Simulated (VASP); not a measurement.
# Si2Ge (P-1) in VASP: single point with PBE

Aim: the single point of Si2Ge with PBE.

All numbers are computed with VASP 6.6.1; they aren't measurements. Logs are shortened: lines on timing, memory, paths and dates and some standing lists are left out, and cuts for length are marked.

### Step 1. The cell of the first run

The typed cell holds 3 atoms: a = 2.954 Å, b = 2.954 Å, c = 10.550 Å, α = 83.59°, β = 88.14°, γ = 60.00°.

The cell was generated, and may not be a known phase.

### Step 2. Single point, PBE

Input file INCAR:

```
PREC     = Accurate       # precision mode
ENCUT    = 500            # plane-wave cutoff, eV
EDIFF    = 1E-6           # SCF threshold, eV
ISMEAR   = 0              # smearing method
SIGMA    = 0.2            # smearing width, eV
LREAL    = F              # projectors in reciprocal space
LASPH    = T              # aspherical terms in the spheres
NELM     = 120            # most SCF steps
ALGO     = Normal         # electronic algorithm
ISIF     = 2              # what is computed and relaxed
LWAVE    = F              # write WAVECAR
LCHARG   = F              # write CHGCAR
GGA      = PE             # functional
NBANDS   = 18             # bands
GGA_COMPAT= F
```

Input file KPOINTS:

```
regular mesh
0
Gamma
  8 8 2
```

Input file POSCAR:

```
Si2Ge
1.0
    2.9535527665     -0.0000135051      0.0007533401
    1.4767625268      2.5578669758      0.0009514863
    0.3398911518      1.1590927303     10.4803517823
Si Ge
2 1
Direct
    0.8552720955      0.2436975824      0.6974671986
    0.1447279045      0.7563024176      0.3025328014
    0.5000000000      0.0000000000      0.5000000000
```

Potentials or basis: VASP PAW PBE potentials, release 64 (Si, Ge_d).

Launch:

```sh
> cat potpaw_PBE.64/Si/POTCAR potpaw_PBE.64/Ge_d/POTCAR > POTCAR
> mpirun -np 1 vasp_std > vasp.out
```

OUTCAR:

```text
PREC = Accurate
   ENCUT = 500
   EDIFF = 1E-6
   ISMEAR = 0
   LREAL = F
   LASPH = T
   NELM = 120
   ISIF = 2
   GGA = PE

 ion  position               nearest neighbor table
   1  0.855  0.244  0.697-   3 2.68   3 2.68   3 2.68
   2  0.145  0.756  0.303-   3 2.68   3 2.68   3 2.68
   3  0.500  0.000  0.500-   2 2.68   1 2.68   2 2.68   1 2.68   1 2.68   2 2.68

  LATTYP: Found a triclinic cell.
 ALAT       =     5.1157475860
 B/A-ratio  =     0.5773465457
 C/A-ratio  =     2.5073099951
 COS(alpha) =     0.0233689027
 COS(beta)  =     0.3082897513
 COS(gamma) =     0.8660260229

  Lattice vectors:

 A1 = (  -0.0000277129,   5.1157474567,   0.0011496325)
 A2 = (   1.4767625268,   2.5578669758,   0.0009514863)
 A3 = (  -6.2470243977,   3.9566817366, -10.4807088300)

Analysis of symmetry for initial positions (statically):
=====================================================================
 Subroutine PRICEL returns:
 Original cell was already a primitive cell.

 Routine SETGRP: Setting up the symmetry group for a
 triclinic supercell.

 Subroutine GETGRP returns: Found  2 space group operations
 (whereof  2 operations were pure point group operations)
 out of a pool of  2 trial point group operations.

The static configuration has the point symmetry S_2 .

Analysis of symmetry for dynamics (positions and initial velocities):
=====================================================================
 Subroutine PRICEL returns:
 Original cell was already a primitive cell.

 Routine SETGRP: Setting up the symmetry group for a
 triclinic supercell.

 Subroutine GETGRP returns: Found  2 space group operations
 (whereof  2 operations were pure point group operations)
 out of a pool of  2 trial point group operations.

The dynamic configuration has the point symmetry S_2 .

 Subroutine INISYM returns: Found  2 space group operations
 (whereof  2 operations are pure point group operations),
 and found     1 'primitive' translations

----------------------------------------------------------------------------------------

                                     Primitive cell

  volume of cell :      79.1745

  direct lattice vectors                    reciprocal lattice vectors
     2.953552767 -0.000013505  0.000753340     0.338571688 -0.195475413  0.010638632
     1.476762527  2.557866976  0.000951486     0.000012816  0.390959430 -0.043239254
     0.339891152  1.159092730 10.480351782    -0.000024338 -0.000021443  0.095419805

  length of vectors
     2.953552863  2.953559197 10.549729638     0.391094113  0.393343246  0.095419811

  position of ions in fractional coordinates (direct lattice)
     0.855272095  0.243697582  0.697467199
     0.144727905  0.756302418  0.302532801
     0.500000000  0.000000000  0.500000000

  ion indices of the primitive-cell ions
   primitive index   ion index
                 1           1
                 2           2
                 3           3

----------------------------------------------------------------------------------------

 KPOINTS: regular mesh

Automatic generation of k-mesh.
 Grid dimensions read from file:
 generate k-points for:    8    8    2

 Generating k-lattice:

  Cartesian coordinates                     Fractional coordinates (reciprocal lattice)
     0.042321461 -0.024434427  0.001329829     0.125000000 -0.000000000 -0.000000000
     0.000001602  0.048869929 -0.005404907     0.000000000  0.125000000  0.000000000
    -0.000012169 -0.000010722  0.047709903     0.000000000  0.000000000  0.500000000

  Length of vectors
     0.048886764  0.049167906  0.047709905

  Shift w.r.t. Gamma in fractional coordinates (k-lattice)
     0.000000000  0.000000000  0.000000000

 Subroutine IBZKPT returns following result:
 ===========================================

 Found     68 irreducible k-points:

 Following reciprocal coordinates:
            Coordinates               Weight
  0.000000  0.000000  0.000000      1.000000
  0.125000 -0.000000  0.000000      2.000000
  0.250000 -0.000000  0.000000      2.000000
  0.375000 -0.000000  0.000000      2.000000
  0.500000 -0.000000  0.000000      1.000000
  0.000000  0.125000 -0.000000      2.000000
[... 16 lines left out ...]
  0.125000  0.375000 -0.000000      2.000000
  0.250000  0.375000 -0.000000      2.000000
 [... further k-points ...]
   k-points           NKPTS =     68   k-points in BZ     NKDIM =     68   number of bands    NBANDS=     18
   number of dos      NEDOS =    301   number of ions     NIONS =      3
   total plane-waves  NPLWV =  46080
   dimension x,y,z NGX =    24 NGY =   24 NGZ =   80
   dimension x,y,z NGXF=    48 NGYF=   48 NGZF=  160
   ions per type =               2   1
   NGX,Y,Z   is equivalent  to a cutoff of  13.51, 13.51, 12.61 a.u.
   NGXF,Y,Z  is equivalent  to a cutoff of  27.02, 27.02, 25.21 a.u.
 SYSTEM =  unknown system
   PREC   = accura    normal or accurate (medium, high low for compatibility)
   ISTART =      0    job   : 0-new  1-cont  2-samecut
   ICHARG =      2    charge: 1-file 2-atom 10-const
   ISPIN  =      1    spin polarized calculation?
   LNONCOLLINEAR =      F non collinear calculations
   LSORBIT =      F    spin-orbit coupling
   LASPH  =      T    aspherical Exc in radial PAW
   ENCUT  =  500.0 eV  36.75 Ry    6.06 a.u.   5.39  5.39 19.23*2*pi/ulx,y,z
   NELM   =    120;   NELMIN=  2; NELMDL= -5     # of ELM steps
   EDIFF  = 0.1E-05   stopping-criterion for ELM
   LREAL  =      F    real-space projection
   EDIFFG = 0.1E-04   stopping-criterion for IOM
   NSW    =      0    number of steps for IOM
   IBRION =     -1    ionic relax: 0-MD 1-quasi-New 2-CG
   NFREE  =      0    steps in history (QN), initial steepest desc. (CG)
   ISIF   =      2    stress and relaxation
   ISYM   =      2    0-nonsym 1-usesym 2-fastsym
   POTIM  = 0.5000    time-step for ionic-motion
   TEBEG  =    0.0;   TEEND  =   0.0 temperature during run
   PSTRESS=    0.0 pullay stress
   NELECT =      22.0000    total number of electrons
   NUPDOWN=      -1.0000    fix difference up-down
   EMIN   =  10.00;   EMAX   =-10.00  energy-range for DOS
   EFERMI =   0.00;   METHOD = LEGACY
   ISMEAR =     0;   SIGMA  =   0.20  broadening in eV -4-tet -1-fermi 0-gaus
   EFERMI_NEDOS =   21; number of points for ismear=-14 and -15
   IALGO  =     38    algorithm
   IMIX   =      4    mixing-type and parameters
     AMIX     =   0.40;   BMIX     =  1.00
     AMIX_MAG =   1.60;   BMIX_MAG =  1.00
  volume/ion in A,a.u.               =      26.39       178.10
  Fermi-wavevector in a.u.,A,eV,Ry     =   1.068285  2.018767 15.527427  1.141234
  Thomas-Fermi vector in A             =   2.203929
   LORBIT       =      0    0 simple, 1 ext, 2 COOP (PROOUT), +10 PAW based schemes
   GGA     = PE    functional components
   LHFCALC =     F    Hartree Fock is set to
   AEXX    =    0.0000 exact exchange contribution
   IVDW    =     0    specifies the selected vdW correction
   LEPSILON=     F    determine dielectric tensor
   LRPA    =     F    only Hartree local field effects (RPA)
 non-spin polarized calculation
 Gauss-broadening in eV      SIGMA  =   0.20
  energy-cutoff  :      500.00
  volume of cell :       79.17
 maximum number of plane-waves:      2047
 NGX is ok and might be reduce to    24

 number of electron      22.0000000 magnetization

 Free energy of the ion-electron system (eV)
  ---------------------------------------------------
  ext. energy  EPLUGINS =         0.00000000
  ---------------------------------------------------
  free energy    TOTEN  =       -13.19412722 eV

  energy without entropy =      -13.18291926  energy(sigma->0) =      -13.18852324

 E-fermi :   3.8516     XC(G=0):  -8.0810

 val. band max:        3.2541125398   @ k =   0.5000   0.3750  -0.0000
 cond. band min:       3.9079985114   @ k =   0.5000   0.2500   0.5000
 fundamental gap:      0.6538859717
 Fermi energy:         3.8516488675

 k-point     1 :       0.0000    0.0000    0.0000
  band No.  band energies     occupation
      1     -21.1419      2.00000
      2     -21.1419      2.00000
      3     -21.1162      2.00000
      4     -21.0583      2.00000
      5     -21.0583      2.00000
      6      -9.9641      2.00000
[... 10 lines left out ...]
     17      12.2150      0.00000
     18      12.2155      0.00000

 k-point     2 :       0.1250   -0.0000    0.0000
  band No.  band energies     occupation
      1     -21.1458      2.00000
      2     -21.1275      2.00000
      3     -21.1064      2.00000
      4     -21.0675      2.00000
      5     -21.0603      2.00000
      6      -9.6128      2.00000
[... 10 lines left out ...]
     17      10.8637      0.00000
     18      12.4736      0.00000

 k-point     3 :       0.2500   -0.0000    0.0000
  band No.  band energies     occupation
      1     -21.1582      2.00000
      2     -21.0927      2.00000
      3     -21.0896      2.00000
      4     -21.0800      2.00000
      5     -21.0648      2.00000
      6      -8.5608      2.00000
[... 10 lines left out ...]
     17      10.1174      0.00000
     18      10.5131      0.00000

 k-point     4 :       0.3750   -0.0000    0.0000
  band No.  band energies     occupation
      1     -21.1719      2.00000
      2     -21.1108      2.00000
      3     -21.0711      2.00000
      4     -21.0559      2.00000
      5     -21.0537      2.00000
      6      -6.8275      2.00000
[... 10 lines left out ...]
     17       9.5099      0.00000
     18      10.6691      0.00000

 k-point     5 :       0.5000   -0.0000    0.0000
  band No.  band energies     occupation
      1     -21.1777      2.00000
      2     -21.1196      2.00000
      3     -21.0726      2.00000
      4     -21.0430      2.00000
      5     -21.0416      2.00000
      6      -4.9024      2.00000
[... 10 lines left out ...]
     17       9.1491      0.00000
     18      10.3658      0.00000

 k-point     6 :       0.0000    0.1250   -0.0000
  band No.  band energies     occupation
      1     -21.1458      2.00000
      2     -21.1275      2.00000
      3     -21.1064      2.00000
      4     -21.0675      2.00000
      5     -21.0603      2.00000
      6      -9.6128      2.00000
[... 10 lines left out ...]
     17      10.8544      0.00000
     18      12.4619      0.00000

 k-point     7 :       0.1250    0.1250   -0.0000
  band No.  band energies     occupation
      1     -21.1458      2.00000
      2     -21.1275      2.00000
      3     -21.1064      2.00000
      4     -21.0675      2.00000
      5     -21.0603      2.00000
      6      -9.6128      2.00000
[... 10 lines left out ...]
     17      10.8709      0.00000
     18      12.4611      0.00000

 k-point     8 :       0.2500    0.1250   -0.0000
  band No.  band energies     occupation
      1     -21.1472      2.00000
      2     -21.1154      2.00000
      3     -21.0828      2.00000
      4     -21.0820      2.00000
      5     -21.0645      2.00000
      6      -8.9110      2.00000
[... 10 lines left out ...]
     17      10.1319      0.00000
     18      10.4216      0.00000
[... 229 lines left out ...]
     17       8.4895      0.00000
     18      11.3155      0.00000

 k-point    20 :      -0.2500    0.2500   -0.0000
  band No.  band energies     occupation
      1     -21.1338      2.00000
      2     -21.1068      2.00000
      3     -21.0900      2.00000
      4     -21.0818      2.00000
      5     -21.0427      2.00000
      6      -5.8056      2.00000
[... 10 lines left out ...]
     17       9.2992      0.00000
     18      10.3009      0.00000

 k-point    21 :      -0.1250    0.2500   -0.0000
  band No.  band energies     occupation
      1     -21.1535      2.00000
      2     -21.1013      2.00000
      3     -21.0903      2.00000
      4     -21.0718      2.00000
      5     -21.0531      2.00000
      6      -7.5151      2.00000
[... 10 lines left out ...]
     17      10.2592      0.00000
     18      10.3382      0.00000

 k-point    22 :       0.0000    0.3750   -0.0000
  band No.  band energies     occupation
      1     -21.1718      2.00000
      2     -21.1109      2.00000
      3     -21.0711      2.00000
      4     -21.0559      2.00000
      5     -21.0537      2.00000
      6      -6.8275      2.00000
[... 10 lines left out ...]
     17       9.5217      0.00000
     18      10.5526      0.00000

 k-point    23 :       0.1250    0.3750   -0.0000
  band No.  band energies     occupation
      1     -21.1535      2.00000
      2     -21.1013      2.00000
      3     -21.0903      2.00000
      4     -21.0718      2.00000
      5     -21.0531      2.00000
      6      -7.5151      2.00000
[... 10 lines left out ...]
     17      10.1366      0.00000
     18      10.3692      0.00000

 k-point    24 :       0.2500    0.3750   -0.0000
  band No.  band energies     occupation
      1     -21.1535      2.00000
      2     -21.1013      2.00000
      3     -21.0903      2.00000
      4     -21.0718      2.00000
      5     -21.0531      2.00000
      6      -7.5151      2.00000
[... 10 lines left out ...]
     17       9.8964      0.00000
     18      11.2156      0.00000

 [... further k-points ...]

------------------------ aborting loop because EDIFF is reached ----------------------------------------

  FORCE on cell =-STRESS in cart. coord.  units (eV):
  Direction    XX          YY          ZZ          XY          YZ          ZX
  --------------------------------------------------------------------------------------
  -------------------------------------------------------------------------------------
  Total        0.2196003      0.2193668     -0.0812555     -0.0002418      0.0005799     -0.0000174
  in kB        4.4438387      4.4391135     -1.6442883     -0.0048932      0.0117341     -0.0003527
  external PRESSURE =       2.4128880 kB  Pullay stress =       0.0000000 kB

 VOLUME and BASIS-vectors are now :
 -----------------------------------------------------------------------------
  energy-cutoff  :      500.00
  volume of cell :       79.17
      direct lattice vectors                 reciprocal lattice vectors
     2.953552767 -0.000013505  0.000753340     0.338571688 -0.195475413  0.010638632
     1.476762527  2.557866976  0.000951486     0.000012816  0.390959430 -0.043239254
     0.339891152  1.159092730 10.480351782    -0.000024338 -0.000021443  0.095419805

 POSITION                                       TOTAL-FORCE (eV/Angst)
 -----------------------------------------------------------------------------------
      3.12304      1.43176      7.31058        -0.000136     -0.000045     -0.007532
      1.64717      2.28518      3.17148         0.000136      0.000045      0.007532
      1.64672      0.57954      5.24055        -0.000000      0.000000     -0.000000
 -----------------------------------------------------------------------------------
    total drift:                                0.000000     -0.000000     -0.000000

  FREE ENERGIE OF THE ION-ELECTRON SYSTEM (eV)
  ---------------------------------------------------
  free  energy   TOTEN  =       -13.1941272248 eV

  energy  without entropy=      -13.1829192638  energy(sigma->0) =      -13.18852324
```

It took 69 s on 1 thread of Intel Xeon 8481C, shared host; peak memory 0.25 GiB.

What came out:

```
Free energy            : -13.1941 eV
Pressure               : 0.2 GPa
Largest force          : 0.008 eV/Å
Band gap on the k mesh : zero (bands 11 and 12 overlap by 6.17 eV)
```

Forces on the atoms (eV/Å):
```
Si   0.000  0.000 -0.008
Si   0.000  0.000  0.008
Ge   0.000  0.000  0.000
```

The gap in the log of VASP goes by the Fermi energy; the results here count the filled bands.